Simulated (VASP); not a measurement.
A run of VASP 6.6.1 is set up as follows.

Contents of INCAR:

```
PREC     = Accurate       # precision mode
ENCUT    = 520            # plane-wave cutoff, eV
EDIFF    = 1E-7           # SCF threshold, eV
ISMEAR   = 0              # smearing method
SIGMA    = 0.05           # smearing width, eV
LREAL    = F              # projectors in reciprocal space
LASPH    = T              # aspherical terms in the spheres
NELM     = 100            # most SCF steps
ALGO     = Normal         # electronic algorithm
ISIF     = 2              # what is computed and relaxed
LWAVE    = F              # write WAVECAR
LCHARG   = F              # write CHGCAR
GGA      = CA             # functional
NBANDS   = 41             # bands
```

Contents of KPOINTS:

```
Automatic mesh
0
Gamma
  6 6 6
```

POSCAR

```
AlGa3N4
1.0
    4.6555499388      0.1433379347      0.1433379347
    0.1433379347      4.6555499388      0.1433379347
    0.1433379347      0.1433379347      4.6555499388
Al Ga N
1 3 4
Direct
    0.0000000000      0.0000000000      0.0000000000
    0.5000000000      0.5000000000      0.0000000000
    0.5000000000      0.0000000000      0.5000000000
    0.0000000000      0.5000000000      0.5000000000
    0.7548078379      0.7548078379      0.2451921621
    0.7548078379      0.2451921621      0.7548078379
    0.2451921621      0.7548078379      0.7548078379
    0.2451921621      0.2451921621      0.2451921621
```

Potentials or basis: VASP PAW LDA potentials, release 64 (Al, Ga_d, N).

The run is started by

```bash
$ cat potpaw_LDA.64/Al/POTCAR potpaw_LDA.64/Ga_d/POTCAR potpaw_LDA.64/N/POTCAR > POTCAR
$ mpirun -np 1 vasp_std > vasp.out
```

(1) What does it give for the band gap on the k mesh?

(2) Estimate the pressure.

(3) Estimate the largest force.

Answers

(1) 1.24 eV.

(2) -19.8 GPa.

(3) 0.097 eV/Å.

Caveat: the cell stands under tension.

Cost: a run of the LDA single point behind this (8 atoms in its input) took 1.7 min on one MPI rank of AMD EPYC 9R45 (Zen 5). The host was shared, so the time is rough.
